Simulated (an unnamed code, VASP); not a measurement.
## PbS: VASP beside the unnamed code

```xyz
4
Lattice="11.2983 0.0000 0.0000 0.0000 3.0044 3.0062 0.0000 -3.0044 3.0062" Properties=species:S:1:pos:R:3 pbc="T T T"
Pb    7.0567   -1.5022    3.0461
Pb    4.2416    1.5022    3.0461
S     6.9335    1.5022    3.0925
S     4.3648   -1.5022    3.0925
```

Alike in both runs: task single point; functional PBE; dispersion D3(BJ); k mesh 4 × 6 × 6; occupations gaussian, width 0.05 eV; no spin polarisation.

|  | VASP | unnamed code |
| --- | --- | --- |
| version | VASP 6.6.1 | unnamed code |
| potentials or method | VASP PAW PBE potentials, release 64 (Pb_d, S) | scalar-relativistic, plane waves, PAW |
| plane-wave cutoff (eV) | 520 | 420 |
| valence electrons in the cell | 40 | 40 |

The unnamed code gave:

| Item | Value |
| --- | --- |
| gap on the k mesh at the Fermi level (eV) | 2.07 |
| least direct gap on the mesh (eV) | 2.08 |
| rms of the force components (eV/Å) | 0.032 |

Question: What did VASP give for the same quantities?

Answer: gap on the k mesh at the Fermi level (eV): 2.07; least direct gap on the mesh (eV): 2.08; rms of the force components (eV/Å): 0.033.

Atom by atom the forces differ by 0.003 eV/Å (rms over components). The unnamed code's warnings: xc potential rough in thin density.

Neither program's run includes spin-orbit coupling.

Cost of the runs:

- unnamed code: 7.4 s of wall time on 1 thread (processor not recorded), started by `dft run input.yaml --threads 1 --pin off --max-ram 1228MiB --backend cpu --events-out ev --progress --plain --runs-dir out`.

Each time is that of a single run on a host shared with other jobs, which can slow it. A run may also have computed things that aren't shown. The unnamed code was a development build.
